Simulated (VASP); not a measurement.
ZrO2: single point with PBE

The system is ZrO2.

```
Zr O
1.0
     0.00000    2.55794    2.55794
     2.55794    0.00000    2.55794
     2.55794    2.55794    0.00000
Zr O
1 2
Cartesian
  0.0000 0.0000 0.0000
  1.2790 1.2790 1.2790
  3.8369 3.8369 3.8369
```

```yaml
Program: VASP 6.6.1
Task: single point
Functional: PBE
Potentials_or_basis: VASP PAW PBE potentials, release 64 (Zr_sv, O)
Cutoff: 600 eV
k_mesh: 8 × 8 × 8
Occupations: gaussian, width 0.02 eV
Spin: no spin polarisation
```

- Pressure: 0.1 GPa
- Band gap on the k mesh: 3.31 eV (least direct gap 3.74 eV)

Levels at points of the mesh, in eV from the valence-band top:
```tsv
k point	band 10	band 11	band 12	band 13	band 14	band 15
(0.00, 0.00, 0.00)	-0.53	-0.53	-0.53	3.31	3.31	6.47
(0.50, 0.00, 0.00)	-2.46	-1.63	-1.63	3.93	3.93	5.95
(0.50, 0.50, 0.00)	-1.49	-1.49	0.00	3.74	4.66	5.69
```

It took 40 s on 1 thread of Intel Xeon 8259CL, with other jobs on the host, peak memory 0.18 GiB.

A k mesh can miss the band edges.
